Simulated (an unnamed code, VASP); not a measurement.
# One calculation of SrO, two programs

```xyz
2
Lattice="0.0000 2.5800 2.5800 2.5800 0.0000 2.5800 2.5800 2.5800 0.0000" Properties=species:S:1:pos:R:3 pbc="T T T"
Sr    0.0000    0.0000    0.0000
O     2.5800    2.5800    2.5800
```

Alike in both runs: task single point; functional r2SCAN; k mesh 6 × 6 × 6; occupations gaussian, width 0.05 eV; no spin polarisation.

|  | VASP | unnamed code |
| --- | --- | --- |
| version | VASP 6.6.1 | unnamed code |
| potentials or method | VASP PAW PBE potentials, release 64 (Sr_sv, O) | scalar-relativistic, plane waves, PAW |
| plane-wave cutoff (eV) | 520 | 500 |
| valence electrons in the cell | 16 | 16 |

VASP gave:

```
gap on the k mesh at the Fermi level (eV) : 3.75
least direct gap on the mesh (eV)         : 3.84
pressure (GPa)                            : 0.5
```

What did the unnamed code give for the same quantities?

gap on the k mesh at the Fermi level (eV): 3.80; least direct gap on the mesh (eV): 3.88; pressure (GPa): 0.0.

VASP's potentials were made for PBE, not for r2SCAN.

Time and hardware:

|  | VASP | unnamed code |
| --- | --- | --- |
| wall time | not given | 1.1 s |
| run on | 1 core | 1 thread |
| processor | Intel Xeon Platinum 8259CL (Skylake/Cascade Lake) | Intel Xeon 6975P-C (Granite Rapids) |
| launch command | `mpirun -np 1 vasp_std > vasp.out` | `dft run input.yaml --threads 1 --pin off --max-ram 2560MiB --backend cpu --events-out ev --progress --plain --runs-dir out` |

Each time is that of a single run on a host shared with other jobs, which can slow it. A run may also have computed things that aren't shown. The unnamed code was a development build. These times show the scale of the cost.
